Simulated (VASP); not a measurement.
# Si6C in VASP: notebook

The runs below take Si6C through single point, with PBE.

All numbers are computed with VASP 6.6.1; they aren't measurements. Logs are shortened: lines on timing, memory, paths and dates and some standing lists are left out, and cuts for length are marked.

## (1) The cell of the first run

The structure is tetragonal, space group I4/mmm (No. 139). Conventional cell: a = 6.495 Å, b = 6.495 Å, c = 6.486 Å, α = 90.00°, β = 90.00°, γ = 90.00°. Within 2.8 Å of Si (site symmetry m2m) lie 1 C at 1.94 Å and 5 Si at 2.61 to 2.75 Å. Within 2.8 Å of Si (site symmetry 4mm) lie 1 C at 1.93 Å and 5 Si at 2.62 to 2.74 Å. C (site symmetry 4/mmm) has 6 Si at 1.93 to 1.94 Å within 2.6 Å.

The cell was generated, and may not be a known phase.

## (2) Single point, PBE

The input, INCAR:

```
PREC = Accurate
ENCUT = 600
EDIFF = 1E-6
ISMEAR = 0
SIGMA = 0.2
LREAL = False
LASPH = True
NELM = 120
ALGO = Normal
ISIF = 2
LWAVE = False
LCHARG = False
GGA = PE
NBANDS = 23
GGA_COMPAT = False
```

The input, KPOINTS:

```
regular mesh
0
Gamma
  4 4 4
```

The input, POSCAR:

```
Si6C
1.0
   -3.2474217012      3.2474217012      3.2428707218
    3.2474217012     -3.2474217012      3.2428707218
    3.2474217012      3.2474217012     -3.2428707218
Si C
6 1
Direct
    0.0000000000      0.7009719581      0.7009719581
    0.0000000000      0.2990280419      0.2990280419
    0.7016745662      0.7016745662      0.0000000000
    0.2983254338      0.2983254338      0.0000000000
    0.7009719581      0.0000000000      0.7009719581
    0.2990280419      0.0000000000      0.2990280419
    0.0000000000      0.0000000000      0.0000000000
```

Potentials or basis: VASP PAW PBE potentials, release 64 (Si, C).

The run is started by

```sh
cat potpaw_PBE.64/Si/POTCAR potpaw_PBE.64/C/POTCAR > POTCAR
mpirun -np 1 vasp_std > vasp.out
```

OUTCAR:

```text
PREC = Accurate
   ENCUT = 600
   EDIFF = 1E-6
   ISMEAR = 0
   LREAL = False
   LASPH = True
   NELM = 120
   ISIF = 2
   GGA = PE

 ion  position               nearest neighbor table
   1  0.000  0.701  0.701-   7 1.94   2 2.61   3 2.74   4 2.74   5 2.75   6 2.75
   2  0.000  0.299  0.299-   7 1.94   1 2.61   4 2.74   3 2.74   5 2.75   6 2.75
   3  0.702  0.702  0.000-   7 1.93   4 2.62   1 2.74   6 2.74   5 2.74   2 2.74
   4  0.298  0.298  0.000-   7 1.93   3 2.62   6 2.74   2 2.74   1 2.74   5 2.74
   5  0.701  0.000  0.701-   7 1.94   6 2.61   4 2.74   3 2.74   1 2.75   2 2.75
   6  0.299  0.000  0.299-   7 1.94   5 2.61   4 2.74   3 2.74   1 2.75   2 2.75
   7  0.000  0.000  0.000-   3 1.93   4 1.93   1 1.94   2 1.94   5 1.94   6 1.94

  LATTYP: Found a body centered tetragonal cell.
 ALAT       =     6.4948434024
 C/A-ratio  =     0.9985985869

  Lattice vectors:

 A1 = (  -3.2474217012,   3.2474217012,   3.2428707218)
 A2 = (   3.2474217012,  -3.2474217012,   3.2428707218)
 A3 = (   3.2474217012,   3.2474217012,  -3.2428707218)

Analysis of symmetry for initial positions (statically):
=====================================================================
 Subroutine PRICEL returns:
 Original cell was already a primitive cell.

 Routine SETGRP: Setting up the symmetry group for a
 body centered tetragonal supercell.

 Subroutine GETGRP returns: Found 16 space group operations
 (whereof 16 operations were pure point group operations)
 out of a pool of 16 trial point group operations.

The static configuration has the point symmetry D_4h.

Analysis of symmetry for dynamics (positions and initial velocities):
=====================================================================
 Subroutine PRICEL returns:
 Original cell was already a primitive cell.

 Routine SETGRP: Setting up the symmetry group for a
 body centered tetragonal supercell.

 Subroutine GETGRP returns: Found 16 space group operations
 (whereof 16 operations were pure point group operations)
 out of a pool of 16 trial point group operations.

The dynamic configuration has the point symmetry D_4h.

 Subroutine INISYM returns: Found 16 space group operations
 (whereof 16 operations are pure point group operations),
 and found     1 'primitive' translations

----------------------------------------------------------------------------------------

                                     Primitive cell

  volume of cell :     136.7940
[... 91 lines left out ...]
   IBRION =     -1    ionic relax: 0-MD 1-quasi-New 2-CG
   NFREE  =      0    steps in history (QN), initial steepest desc. (CG)
   ISIF   =      2    stress and relaxation
   ISYM   =      2    0-nonsym 1-usesym 2-fastsym
   POTIM  = 0.5000    time-step for ionic-motion
   TEBEG  =    0.0;   TEEND  =   0.0 temperature during run
   PSTRESS=    0.0 pullay stress
   NELECT =      28.0000    total number of electrons
   NUPDOWN=      -1.0000    fix difference up-down
   EMIN   =  10.00;   EMAX   =-10.00  energy-range for DOS
   EFERMI =   0.00;   METHOD = LEGACY
   ISMEAR =     0;   SIGMA  =   0.20  broadening in eV -4-tet -1-fermi 0-gaus
   EFERMI_NEDOS =   21; number of points for ismear=-14 and -15
   IALGO  =     38    algorithm
   IMIX   =      4    mixing-type and parameters
     AMIX     =   0.40;   BMIX     =  1.00
     AMIX_MAG =   1.60;   BMIX_MAG =  1.00
  volume/ion in A,a.u.               =      19.54       131.88
  Fermi-wavevector in a.u.,A,eV,Ry     =   0.964803  1.823213 12.664905  0.930844
  Thomas-Fermi vector in A             =   2.094465
   LORBIT       =      0    0 simple, 1 ext, 2 COOP (PROOUT), +10 PAW based schemes
   GGA     = PE    functional components
   LHFCALC =     F    Hartree Fock is set to
   AEXX    =    0.0000 exact exchange contribution
   IVDW    =     0    specifies the selected vdW correction
   LEPSILON=     F    determine dielectric tensor
   LRPA    =     F    only Hartree local field effects (RPA)
 non-spin polarized calculation
 Gauss-broadening in eV      SIGMA  =   0.20
  energy-cutoff  :      600.00
  volume of cell :      136.79
 maximum number of plane-waves:      4570
 NGX is ok and might be reduce to    48

 number of electron      27.9999999 magnetization

 Free energy of the ion-electron system (eV)
  ---------------------------------------------------
  ext. energy  EPLUGINS =         0.00000000
  ---------------------------------------------------
  free energy    TOTEN  =       -33.16768708 eV

  energy without entropy =      -33.10725921  energy(sigma->0) =      -33.13747314

 E-fermi :   5.4283     XC(G=0):  -9.4968

 val. band max:        5.3283844846   @ k =   0.5000   0.2500   0.0000
 cond. band min:       5.5111907712   @ k =   0.5000   0.0000   0.0000
 fundamental gap:      0.1828062866
 Fermi energy:         5.4283437694

 k-point     1 :       0.0000    0.0000    0.0000
  band No.  band energies     occupation
      1     -10.2423      2.00000
      2      -3.6658      2.00000
      3      -3.6507      2.00000
      4      -3.6507      2.00000
      5      -2.9010      2.00000
      6      -0.6922      2.00000
[... 327 lines left out ...]
     22       8.5447      0.00000
     23       9.1240      0.00000

------------------------ aborting loop because EDIFF is reached ----------------------------------------

  FORCE on cell =-STRESS in cart. coord.  units (eV):
  Direction    XX          YY          ZZ          XY          YZ          ZX
  --------------------------------------------------------------------------------------
  -------------------------------------------------------------------------------------
  Total       -0.1086153     -0.1086153      0.0757705      0.0000000      0.0000000      0.0000000
  in kB       -1.2721391     -1.2721391      0.8874497      0.0000000      0.0000000      0.0000000
  external PRESSURE =      -0.5522762 kB  Pullay stress =       0.0000000 kB

 VOLUME and BASIS-vectors are now :
 -----------------------------------------------------------------------------
  energy-cutoff  :      600.00
  volume of cell :      136.79
      direct lattice vectors                 reciprocal lattice vectors
    -3.247421701  3.247421701  3.242870722     0.000000000  0.153968300  0.154184376
     3.247421701 -3.247421701  3.242870722     0.153968300  0.000000000  0.154184376
     3.247421701  3.247421701 -3.242870722     0.153968300  0.153968300  0.000000000

 POSITION                                       TOTAL-FORCE (eV/Angst)
 -----------------------------------------------------------------------------------
      4.55270      0.00000      0.00000         0.030750      0.000000     -0.000000
      1.94214      0.00000      0.00000        -0.030750     -0.000000     -0.000000
      0.00000      0.00000      4.55088        -0.000000     -0.000000     -0.016931
      0.00000      0.00000      1.93486        -0.000000     -0.000000      0.016931
      0.00000      4.55270      0.00000        -0.000000      0.030750     -0.000000
      0.00000      1.94214      0.00000        -0.000000     -0.030750     -0.000000
      0.00000      0.00000      0.00000        -0.000000     -0.000000     -0.000000
 -----------------------------------------------------------------------------------
    total drift:                                0.000000      0.000000      0.000000

  FREE ENERGIE OF THE ION-ELECTRON SYSTEM (eV)
  ---------------------------------------------------
  free  energy   TOTEN  =       -33.1676870762 eV

  energy  without entropy=      -33.1072592051  energy(sigma->0) =      -33.13747314
```

Run time: 39 s. Hardware: 1 thread of Intel Xeon 8481C, shared host; peak memory 0.32 GiB.

Results:

```yaml
Free_energy: -33.1677 eV
Pressure: -0.1 GPa
Largest_force: 0.031 eV/Å
Band_gap_on_the_k_mesh: zero (bands 14 and 15 overlap by 1.11 eV)
```

Forces on the atoms (eV/Å):
```
Si   0.031  0.000  0.000
Si  -0.031  0.000  0.000
Si   0.000  0.000 -0.017
Si   0.000  0.000  0.017
Si   0.000  0.031  0.000
Si   0.000 -0.031  0.000
C    0.000  0.000  0.000
```

Levels at points of the mesh, in eV from the Fermi level:
```csv
k point,band 11,band 12,band 13,band 14,band 15,band 16,band 17,band 18
"(0.00, 0.00, 0.00)",-1.70,-1.69,-1.69,-0.45,-0.45,-0.44,1.26,1.70
"(0.50, 0.00, 0.00)",-2.01,-0.89,-0.84,-0.28,0.08,1.84,1.88,2.03
"(0.50, 0.50, 0.00)",-2.00,-0.90,-0.84,-0.27,0.10,1.83,1.94,2.02
"(0.50, 0.50, 0.50)",-1.34,-1.34,-1.32,0.60,0.60,0.61,1.79,2.24
```

## (3) Single point, PBE

This run uses another cell than the first one, of 19.58 Å³/atom.

The input, INCAR:

```
SYSTEM = Si6C
  PREC = Accurate
  ENCUT = 600
  EDIFF = 1E-6
  ISMEAR = 0
  SIGMA = 0.2
  LREAL = .False.
  LASPH = .True.
  NELM = 120
  ALGO = Normal
  ISIF = 2
  LWAVE = .False.
  LCHARG = .False.
  GGA = PE
  NBANDS = 23
  GGA_COMPAT = .False.
```

The input, KPOINTS:

```
regular mesh
0
Gamma
  4 4 4
  0 0 0
```

The input, POSCAR:

```
Si6C
1.0
   -3.2481413651      3.2481413651      3.2481413651
    3.2481413651     -3.2481413651      3.2481413651
    3.2481413651      3.2481413651     -3.2481413651
Si C
6 1
Direct
    0.7015110245      0.7015110245      0.0000000000
    0.2984889755      0.2984889755      0.0000000000
    0.0000000000      0.2984889755      0.2984889755
    0.0000000000      0.7015110245      0.7015110245
    0.7015110245      0.0000000000      0.7015110245
    0.2984889755      0.0000000000      0.2984889755
    0.0000000000      0.0000000000      0.0000000000
```

Potentials or basis: VASP PAW PBE potentials, release 64 (Si, C).

The run is started by

```sh
cat potpaw_PBE.64/Si/POTCAR potpaw_PBE.64/C/POTCAR > POTCAR
mpirun -np 1 vasp_std > vasp.out
```

Run time: 39 s. Hardware: 1 thread of Intel Xeon 8481C, shared host; peak memory 0.31 GiB.

The run converged. Its results:

```
Free energy            : -33.1679 eV
Pressure               : -0.1 GPa
Band gap on the k mesh : zero (bands 14 and 15 overlap by 1.15 eV)
```

Forces on the atoms (eV/Å):
```
Si   0.000  0.000 -0.003
Si   0.000  0.000  0.003
Si   0.003  0.000  0.000
Si  -0.003  0.000  0.000
Si   0.000 -0.003  0.000
Si   0.000  0.003  0.000
C    0.000  0.000  0.000
```

Levels at points of the mesh, in eV from the Fermi level:
```csv
k point,band 11,band 12,band 13,band 14,band 15,band 16,band 17,band 18
"(0.00, 0.00, 0.00)",-1.69,-1.69,-1.69,-0.47,-0.47,-0.47,1.26,1.72
"(0.50, 0.00, 0.00)",-2.02,-0.91,-0.86,-0.28,0.09,1.84,1.89,2.02
"(0.50, 0.50, 0.50)",-1.35,-1.35,-1.35,0.59,0.59,0.59,1.79,2.26
```

The gap in the log of VASP goes by the Fermi energy; the results here count the filled bands.